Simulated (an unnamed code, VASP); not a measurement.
**SiBN2: VASP beside the unnamed code**

```
Si B N
1.0
     5.33437    0.00000    0.00000
     0.00000    6.35883    0.00000
     0.00000    0.00000    4.70583
Si B N
4 4 8
Direct
  0.84780 0.15258 0.01072
  0.15220 0.84742 0.51072
  0.65220 0.65258 0.51072
  0.34780 0.34742 0.01072
  0.60552 0.28157 0.51522
  0.39448 0.71843 0.01522
  0.89448 0.78157 0.01522
  0.10552 0.21843 0.51522
  0.14671 0.76564 0.86326
  0.59248 0.23897 0.82580
  0.85329 0.23436 0.36326
  0.40752 0.76103 0.32580
  0.35329 0.26564 0.36326
  0.90752 0.73897 0.32580
  0.64671 0.73436 0.86326
  0.09248 0.26103 0.82580
```

Alike in both runs: task single point; functional PBE; k mesh 6 × 6 × 8; occupations gaussian, width 0.1 eV; no spin polarisation.

|  | VASP | unnamed code |
| --- | --- | --- |
| version | VASP 6.6.1 | unnamed code |
| potentials or method | VASP PAW PBE potentials, release 64 (Si, B, N), cutoff 520 eV | scalar-relativistic, plane waves, PAW |
| valence electrons in the cell | 68 | 68 |

```tsv
	VASP	unnamed code	unnamed code less VASP
gap on the k mesh at the Fermi level (eV)	none	none	-
pressure (GPa)	-0.1	0.0	+0.07
traceless stress, the component that is largest in VASP (GPa)	-0.16	-0.03	+0.130
rms of the force components (eV/Å)	0.010	0.002	-0.0078
```

Atom by atom the forces differ by 0.009 eV/Å (rms over components). A gap of «none» marks a metal or a gap that the smearing closes. With one functional, cell and mesh, what is left measures potentials, basis and numerics.

Time and hardware:

|  | VASP | unnamed code |
| --- | --- | --- |
| wall time | not given | 9.3 min |
| run on | 1 core | 1 thread |
| processor | Intel Xeon Platinum 8259CL (Skylake/Cascade Lake) | Arm Neoverse V1 |
| launch command | `mpirun -np 1 vasp_std > vasp.out` | `dft run input.yaml --threads 1 --pin off --max-ram 2560MiB --backend cpu --events-out ev --progress --plain --runs-dir out` |

Each run was timed once on a shared host, so it is rough. A time includes anything else that the run computed. The unnamed code was a development build. These times show the scale of the cost.
